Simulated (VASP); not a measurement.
# Au (P6_3/mmc) in VASP: single point with r2SCAN

Aim: the single point of Au with r2SCAN.

Program: VASP 6.6.1. These are calculated values, not measurements. Logs are shortened: lines on timing, memory, paths and dates and some standing lists are left out, and cuts for length are marked.

**1. The cell of the first run**

Symmetry: P6_3/mmc, No. 194, hexagonal system. Conventional cell: a = 2.890 Å, b = 2.890 Å, c = 4.867 Å, α = 90.00°, β = 90.00°, γ = 120.00°. Within 3.8 Å of Au (site symmetry -6m2) lie 12 Au at 2.89 to 2.95 Å.

This isn't the form of Au at room conditions, which is fcc.

**2. Single point, r2SCAN**

POSCAR reads:

```
Au
1.0
    2.8896337911      0.0000000000      0.0000000000
   -1.4448168956      2.5024962707      0.0000000000
    0.0000000000      0.0000000000      4.8670288262
Au
2
Direct
    0.3333333333      0.6666666667      0.2500000000
    0.6666666667      0.3333333333      0.7500000000
```

INCAR.step1 reads:

```
SYSTEM = Au
ALGO = Normal
EDIFF = 1E-5
ENCUT = 550
GGA = PE
GGA_COMPAT = .FALSE.
ISMEAR = 0
LASPH = .TRUE.
LCHARG = .FALSE.
LREAL = .FALSE.
LWAVE = .TRUE.
NBANDS = 18
NELM = 120
PREC = Accurate
SIGMA = 0.1
```

INCAR.step2 reads:

```
SYSTEM = Au
ALGO = Normal
EDIFF = 1E-6
ENCUT = 550
GGA_COMPAT = .FALSE.
ISIF = 2
ISMEAR = 0
ISTART = 1
LASPH = .TRUE.
LCHARG = .FALSE.
LMIXTAU = .TRUE.
LREAL = .FALSE.
LWAVE = .FALSE.
METAGGA = R2SCAN
NBANDS = 18
NELM = 120
PREC = Accurate
SIGMA = 0.1
```

KPOINTS reads:

```
k-points
0
G
  18 18 10
  0 0 0
```

Potentials or basis: VASP PAW PBE potentials, release 64 (Au).

Launch:

```
> cat potpaw_PBE.64/Au/POTCAR > POTCAR
> cp INCAR.step1 INCAR
> mpirun -np 1 vasp_std > vasp.out
> cp INCAR.step2 INCAR
> mpirun -np 1 vasp_std > vasp.out
```

OUTCAR:

```text
SYSTEM = Au
   EDIFF = 1E-6
   ENCUT = 550
   ISIF = 2
   ISMEAR = 0
   ISTART = 1
   LASPH = .TRUE.
   LREAL = .FALSE.
   METAGGA = R2SCAN
   NELM = 120
   PREC = Accurate

 ion  position               nearest neighbor table
   1  0.333  0.667  0.250-   2 2.95   2 2.95   2 2.95   2 2.95   2 2.95   2 2.95
   2  0.667  0.333  0.750-   1 2.95   1 2.95   1 2.95   1 2.95   1 2.95   1 2.95

  LATTYP: Found a hexagonal cell.
 ALAT       =     2.8896337911
 C/A-ratio  =     1.6843064478

  Lattice vectors:

 A1 = (   2.8896337911,   0.0000000000,   0.0000000000)
 A2 = (  -1.4448168956,   2.5024962707,   0.0000000000)
 A3 = (   0.0000000000,   0.0000000000,   4.8670288262)

Analysis of symmetry for initial positions (statically):
=====================================================================
 Subroutine PRICEL returns:
 Original cell was already a primitive cell.

 Routine SETGRP: Setting up the symmetry group for a
 hexagonal supercell.

 Subroutine GETGRP returns: Found 24 space group operations
 (whereof 12 operations were pure point group operations)
 out of a pool of 24 trial point group operations.

The static configuration has the point symmetry D_3d.
 The point group associated with its full space group is D_6h.

Analysis of symmetry for dynamics (positions and initial velocities):
=====================================================================
 Subroutine PRICEL returns:
 Original cell was already a primitive cell.

 Routine SETGRP: Setting up the symmetry group for a
 hexagonal supercell.

 Subroutine GETGRP returns: Found 24 space group operations
 (whereof 12 operations were pure point group operations)
 out of a pool of 24 trial point group operations.

The dynamic configuration has the point symmetry D_3d.
 The point group associated with its full space group is D_6h.

 Subroutine INISYM returns: Found 24 space group operations
 (whereof 12 operations are pure point group operations),
 and found     1 'primitive' translations

----------------------------------------------------------------------------------------

                                     Primitive cell

  volume of cell :      35.1949

  direct lattice vectors                    reciprocal lattice vectors
     2.889633791  0.000000000  0.000000000     0.346064613  0.199800498  0.000000000
    -1.444816896  2.502496271  0.000000000     0.000000000  0.399600995  0.000000000
     0.000000000  0.000000000  4.867028826     0.000000000  0.000000000  0.205464162

  length of vectors
     2.889633791  2.889633791  4.867028826     0.399600995  0.399600995  0.205464162

  position of ions in fractional coordinates (direct lattice)
     0.333333333  0.666666667  0.250000000
     0.666666667  0.333333333  0.750000000

  ion indices of the primitive-cell ions
   primitive index   ion index
                 1           1
                 2           2

----------------------------------------------------------------------------------------

 KPOINTS: k-points

Automatic generation of k-mesh.
 Grid dimensions read from file:
 generate k-points for:   18   18   10

 Generating k-lattice:

  Cartesian coordinates                     Fractional coordinates (reciprocal lattice)
     0.019225812  0.011100028  0.000000000     0.055555556  0.000000000  0.000000000
     0.000000000  0.022200055  0.000000000     0.000000000  0.055555556  0.000000000
     0.000000000  0.000000000  0.020546416     0.000000000  0.000000000  0.100000000

  Length of vectors
     0.022200055  0.022200055  0.020546416

  Shift w.r.t. Gamma in fractional coordinates (k-lattice)
     0.000000000  0.000000000  0.000000000

 Subroutine IBZKPT returns following result:
 ===========================================

 Found    222 irreducible k-points:

 Following reciprocal coordinates:
            Coordinates               Weight
  0.000000  0.000000  0.000000      1.000000
  0.055556  0.000000  0.000000      6.000000
  0.111111  0.000000  0.000000      6.000000
  0.166667 -0.000000  0.000000      6.000000
  0.222222 -0.000000  0.000000      6.000000
  0.277778  0.000000  0.000000      6.000000
[... 16 lines left out ...]
  0.333333  0.111111  0.000000     12.000000
  0.388889  0.111111  0.000000     12.000000
 [... further k-points ...]
   k-points           NKPTS =    222   k-points in BZ     NKDIM =    222   number of bands    NBANDS=     18
   number of dos      NEDOS =    301   number of ions     NIONS =      2
   total plane-waves  NPLWV =  23040
   dimension x,y,z NGX =    24 NGY =   24 NGZ =   40
   dimension x,y,z NGXF=    48 NGYF=   48 NGZF=   80
   ions per type =               2
   NGX,Y,Z   is equivalent  to a cutoff of  13.81, 13.81, 13.66 a.u.
   NGXF,Y,Z  is equivalent  to a cutoff of  27.62, 27.62, 27.33 a.u.
 SYSTEM =  Au
   PREC   = accura    normal or accurate (medium, high low for compatibility)
   ISTART =      1    job   : 0-new  1-cont  2-samecut
   ICHARG =      0    charge: 1-file 2-atom 10-const
   ISPIN  =      1    spin polarized calculation?
   LNONCOLLINEAR =      F non collinear calculations
   LSORBIT =      F    spin-orbit coupling
   LASPH  =      T    aspherical Exc in radial PAW
   ENCUT  =  550.0 eV  40.42 Ry    6.36 a.u.   5.53  5.53  9.31*2*pi/ulx,y,z
   NELM   =    120;   NELMIN=  2; NELMDL=  0     # of ELM steps
   EDIFF  = 0.1E-05   stopping-criterion for ELM
   LREAL  =      F    real-space projection
   EDIFFG = 0.1E-04   stopping-criterion for IOM
   NSW    =      0    number of steps for IOM
   IBRION =     -1    ionic relax: 0-MD 1-quasi-New 2-CG
   NFREE  =      0    steps in history (QN), initial steepest desc. (CG)
   ISIF   =      2    stress and relaxation
   ISYM   =      2    0-nonsym 1-usesym 2-fastsym
   POTIM  = 0.5000    time-step for ionic-motion
   TEBEG  =    0.0;   TEEND  =   0.0 temperature during run
   PSTRESS=    0.0 pullay stress
   NELECT =      22.0000    total number of electrons
   NUPDOWN=      -1.0000    fix difference up-down
   EMIN   =  10.00;   EMAX   =-10.00  energy-range for DOS
   EFERMI =   0.00;   METHOD = LEGACY
   ISMEAR =     0;   SIGMA  =   0.10  broadening in eV -4-tet -1-fermi 0-gaus
   EFERMI_NEDOS =   21; number of points for ismear=-14 and -15
   IALGO  =     38    algorithm
   IMIX   =      4    mixing-type and parameters
     AMIX     =   0.40;   BMIX     =  1.00
     AMIX_MAG =   1.60;   BMIX_MAG =  1.00
  volume/ion in A,a.u.               =      17.60       118.75
  Fermi-wavevector in a.u.,A,eV,Ry     =   1.399767  2.645176 26.658533  1.959347
  Thomas-Fermi vector in A             =   2.522794
   LORBIT       =      0    0 simple, 1 ext, 2 COOP (PROOUT), +10 PAW based schemes
   METAGGA = R2SCAN    functional components
   LHFCALC =     F    Hartree Fock is set to
   AEXX    =    0.0000 exact exchange contribution
   IVDW    =     0    specifies the selected vdW correction
   LEPSILON=     F    determine dielectric tensor
   LRPA    =     F    only Hartree local field effects (RPA)
 non-spin polarized calculation
 Gauss-broadening in eV      SIGMA  =   0.10
  energy-cutoff  :      550.00
  volume of cell :       35.19
 maximum number of plane-waves:      1062
 NGX is ok and might be reduce to    24

 number of electron      22.0000001 magnetization

 Free energy of the ion-electron system (eV)
  ---------------------------------------------------
  ext. energy  EPLUGINS =         0.00000000
  ---------------------------------------------------
  free energy    TOTEN  =      -101.17340727 eV

  energy without entropy =     -101.16951796  energy(sigma->0) =     -101.17146261

 E-fermi :   8.7874     XC(G=0): -13.3960

 val. band max:        8.7844016372   @ k =   0.3889  -0.0000   0.4000
 cond. band min:       8.8356401088   @ k =   0.4444  -0.0000   0.5000
 fundamental gap:      0.0512384716
 Fermi energy:         8.7873904710

 k-point     1 :       0.0000    0.0000    0.0000
  band No.  band energies     occupation
      1      -0.9398      2.00000
      2       1.4069      2.00000
      3       3.8388      2.00000
      4       4.1281      2.00000
      5       4.1281      2.00000
      6       4.4236      2.00000
[... 10 lines left out ...]
     17      27.8299      0.00000
     18      27.8299      0.00000

 k-point     2 :       0.0556    0.0000    0.0000
  band No.  band energies     occupation
      1      -0.8402      2.00000
      2       1.4890      2.00000
      3       3.8099      2.00000
      4       4.1514      2.00000
      5       4.1931      2.00000
      6       4.3891      2.00000
[... 10 lines left out ...]
     17      27.2567      0.00000
     18      27.4134      0.00000

 k-point     3 :       0.1111    0.0000    0.0000
  band No.  band energies     occupation
      1      -0.5479      2.00000
      2       1.7193      2.00000
      3       3.7135      2.00000
      4       4.2078      2.00000
      5       4.3403      2.00000
      6       4.3844      2.00000
[... 10 lines left out ...]
     17      26.0922      0.00000
     18      27.5638      0.00000

 k-point     4 :       0.1667   -0.0000    0.0000
  band No.  band energies     occupation
      1      -0.0857      2.00000
      2       2.0368      2.00000
      3       3.5965      2.00000
      4       4.1092      2.00000
      5       4.3445      2.00000
      6       4.5214      2.00000
[... 375 lines left out ...]
      4       3.7915      2.00000
      5       4.1183      2.00000
      6       4.2224      2.00000
[... 10 lines left out ...]
     17      23.3215      0.00000
     18      25.0749      0.00000

 k-point    23 :       0.3333    0.1111    0.0000
  band No.  band energies     occupation
      1       2.1219      2.00000
      2       2.3087      2.00000
      3       2.7133      2.00000
      4       4.0688      2.00000
      5       4.1926      2.00000
      6       4.4760      2.00000
[... 10 lines left out ...]
     17      22.2711      0.00000
     18      24.4852      0.00000

 k-point    24 :       0.3889    0.1111    0.0000
  band No.  band energies     occupation
      1       2.1828      2.00000
      2       2.2308      2.00000
      3       2.5599      2.00000
      4       4.0646      2.00000
      5       4.3491      2.00000
      6       4.5303      2.00000
[... 10 lines left out ...]
     17      21.3693      0.00000
     18      24.1399      0.00000

 [... further k-points ...]

------------------------ aborting loop because EDIFF is reached ----------------------------------------

  FORCE on cell =-STRESS in cart. coord.  units (eV):
  Direction    XX          YY          ZZ          XY          YZ          ZX
  --------------------------------------------------------------------------------------
  -------------------------------------------------------------------------------------
  Total        0.0657440      0.0657440      0.0550341     -0.0000000      0.0000000      0.0000000
  in kB        2.9928624      2.9928624      2.5053159     -0.0000000      0.0000000      0.0000000
  external PRESSURE =       2.8303469 kB  Pullay stress =       0.0000000 kB

 VOLUME and BASIS-vectors are now :
 -----------------------------------------------------------------------------
  energy-cutoff  :      550.00
  volume of cell :       35.19
      direct lattice vectors                 reciprocal lattice vectors
     2.889633791  0.000000000  0.000000000     0.346064613  0.199800498  0.000000000
    -1.444816896  2.502496271  0.000000000     0.000000000  0.399600995  0.000000000
     0.000000000  0.000000000  4.867028826     0.000000000  0.000000000  0.205464162

 POSITION                                       TOTAL-FORCE (eV/Angst)
 -----------------------------------------------------------------------------------
     -0.00000      1.66833      1.21676         0.000000      0.000000      0.000000
      1.44482      0.83417      3.65027        -0.000000      0.000000      0.000000
 -----------------------------------------------------------------------------------
    total drift:                               -0.000000      0.000000     -0.000000

  FREE ENERGIE OF THE ION-ELECTRON SYSTEM (eV)
  ---------------------------------------------------
  free  energy   TOTEN  =      -101.1734072679 eV

  energy  without entropy=     -101.1695179572  energy(sigma->0) =     -101.17146261
```

Wall time 9.7 min (1 thread of Intel Xeon 8259CL, shared host); peak memory 0.26 GiB.

Results:

- Free energy: -101.1734 eV
- Pressure: 0.3 GPa
- Band gap on the k mesh: zero (bands 11 and 12 overlap by 7.15 eV)

Caveat: the PAW data sets were made with another functional, which shifts forces and pressure a little; spin-orbit coupling is left out, which moves the levels of the heavy elements.

The gap in the log of VASP goes by the Fermi energy; the results here count the filled bands.